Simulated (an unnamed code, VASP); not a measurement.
## One calculation of YZrF2, two programs

```
Y Zr F
1.0
     4.51147    0.00000    0.00000
     0.00000    4.51147    0.00000
     0.00000    0.00000    3.35290
Y Zr F
1 1 2
Direct
  0.50000 0.50000 0.50000
  0.00000 0.00000 0.00000
  0.50000 0.00000 0.00000
  0.00000 0.50000 0.00000
```

Alike in both runs: task relaxation of cell and atoms; functional PBE; k mesh 10 × 10 × 14; occupations gaussian, width 0.1 eV; no spin polarisation.

|  | VASP | unnamed code |
| --- | --- | --- |
| version | VASP 6.6.1 | unnamed code |
| potentials or method | VASP PAW PBE potentials, release 64 (Y_sv, Zr_sv, F) | scalar-relativistic, plane waves, PAW |
| plane-wave cutoff (eV) | 600 | 420 |
| valence electrons in the cell | 37 | 37 |

The unnamed code gave:

```
gap on the k mesh at the Fermi level, each at its own relaxed structure (eV)  : none
relaxed volume (Å³/atom)                                                      : 17.03
relaxed length of the cell vector where the two differ most in proportion (Å) : 3.340
```

What did VASP give for the same quantities?

gap on the k mesh at the Fermi level, each at its own relaxed structure (eV): none; relaxed volume (Å³/atom): 16.99; relaxed length of the cell vector where the two differ most in proportion (Å): 3.331.

A gap of «none» marks a metal or a gap that the smearing closes.

Run times:

- unnamed code: 62 s of wall time on 1 thread of an Arm Neoverse V1, started by `dft run input.yaml --threads 1 --pin off --max-ram 2048MiB --backend cpu --events-out ev --progress --plain --runs-dir out`.

Each run was timed once on a shared host, so it is rough. The unnamed code's time covers its whole relaxation, of 4 steps. The unnamed code was a development build. These times show the scale of the cost.
